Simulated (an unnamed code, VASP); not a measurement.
# Two plane-wave programs on C5N

Contents of INCAR:

```
PREC     = Accurate       # precision mode
ENCUT    = 520            # plane-wave cutoff, eV
EDIFF    = 1E-7           # SCF threshold, eV
ISMEAR   = 0              # smearing method
SIGMA    = 0.05           # smearing width, eV
LREAL    = False          # projectors in reciprocal space
LASPH    = True           # aspherical terms in the spheres
NELM     = 100            # most SCF steps
ALGO     = Normal         # electronic algorithm
ISIF     = 2              # what is computed and relaxed
LWAVE    = False          # write WAVECAR
LCHARG   = False          # write CHGCAR
LDIPOL   = True         
IDIPOL   = 3            
DIPOL    = 0.5 0.5 0.323
GGA      = PE             # functional
IVDW     = 12             # dispersion correction
NBANDS   = 37             # bands
```

File KPOINTS:

```
regular mesh
0
Gamma
  8 7 1
```

POSCAR

```
C5N
1.0
    3.6473242087      0.0000000000      0.0000000000
   -1.6658829526      3.9310150920      0.0000000000
    0.0000000000      0.0000000000     23.1309581756
C N
10 2
Direct
    0.5001799340      0.3333933113      0.1729284178
    0.4998200660      0.6666066887      0.1729284178
    0.5001799340      0.8333933113      0.2262110668
    0.4998200660      0.1666066887      0.2262110668
    0.5000212336      0.3353169660      0.2794744906
    0.4999787664      0.6646830340      0.2794744906
    0.5001286265      0.8366480411      0.3329734377
    0.4998713735      0.1633519589      0.3329734377
    0.4997623706      0.3544335280      0.3817809063
    0.5002376294      0.6455664720      0.3817809063
    0.4997623706      0.3544335280      0.5201236405
    0.4997623706      0.3544335280      0.5676789554
```

Input for the unnamed code:

```yaml
crystal:
  lattice:
    - [3.6473242087, 0.0, 0.0]
    - [-1.6658829526, 3.931015092, 0.0]
    - [0.0, 0.0, 23.1309581756]
  atoms:
    - { symbol: C, position: [0.500179934, 0.3333933113, 0.1729284178] }
    - { symbol: C, position: [0.499820066, 0.6666066887, 0.1729284178] }
    - { symbol: C, position: [0.500179934, 0.8333933113, 0.2262110668] }
    - { symbol: C, position: [0.499820066, 0.1666066887, 0.2262110668] }
    - { symbol: C, position: [0.5000212336, 0.335316966, 0.2794744906] }
    - { symbol: C, position: [0.4999787664, 0.664683034, 0.2794744906] }
    - { symbol: C, position: [0.5001286265, 0.8366480411, 0.3329734377] }
    - { symbol: C, position: [0.4998713735, 0.1633519589, 0.3329734377] }
    - { symbol: C, position: [0.4997623706, 0.354433528, 0.3817809063] }
    - { symbol: C, position: [0.5002376294, 0.645566472, 0.3817809063] }
    - { symbol: "N", position: [0.4997623706, 0.354433528, 0.5201236405] }
    - { symbol: "N", position: [0.4997623706, 0.354433528, 0.5676789554] }
basis:
  ecutwfc: 420
kpoints:
  mp_grid: { grid: [8, 7, 1] }
hamiltonian:
  xc: pbe
  pseudopotentials: { kind: paw, paw: { folder: soft_1 } }
  dispersion: d3bj
scf:
  occupations: { method: gaussian, width: 0.05 }
output:
  forces: true
  eigenvalues: true
efield:
  axis: 3
  dipole_correction: true
  ramp_width: 0.04
```

Alike in both runs: task single point; functional PBE; dispersion D3(BJ); k mesh 8 × 7 × 1; occupations gaussian, width 0.05 eV; no spin polarisation.

|  | VASP | unnamed code |
| --- | --- | --- |
| version | VASP 6.6.1 | unnamed code |
| potentials or method | VASP PAW PBE potentials, release 64 (C, N) | scalar-relativistic, plane waves, PAW |
| plane-wave cutoff (eV) | 520 | 420 |
| valence electrons in the cell | 50 | 50 |

```csv
,VASP,unnamed code,unnamed code less VASP
gap on the k mesh at the Fermi level (eV),none,none,-
rms of the force components (eV/Å),1.697,1.632,-0.0651
```

Atom by atom the forces differ by 0.425 eV/Å (rms over components). A gap of «none» marks a metal or a gap that the smearing closes.

Noted on VASP's run: the standard files for N, O and F lose accuracy on very short bonds.

How long it took:

|  | unnamed code | VASP |
| --- | --- | --- |
| wall time | 22 s | not given |
| run on | 1 thread | 1 core |
| processor | Intel Xeon Platinum 8488C (Sapphire Rapids) | Intel Xeon 6975P-C (Granite Rapids) |
| launch command | `dft run input.yaml --threads 1 --pin off --max-ram 3072MiB --backend cpu --events-out ev --progress --plain --runs-dir out` | `mpirun -np 1 vasp_std > vasp.out` |

Each run was timed once on a host shared with other jobs, which can slow it. A time includes anything else that the run computed. The unnamed code was a development build.
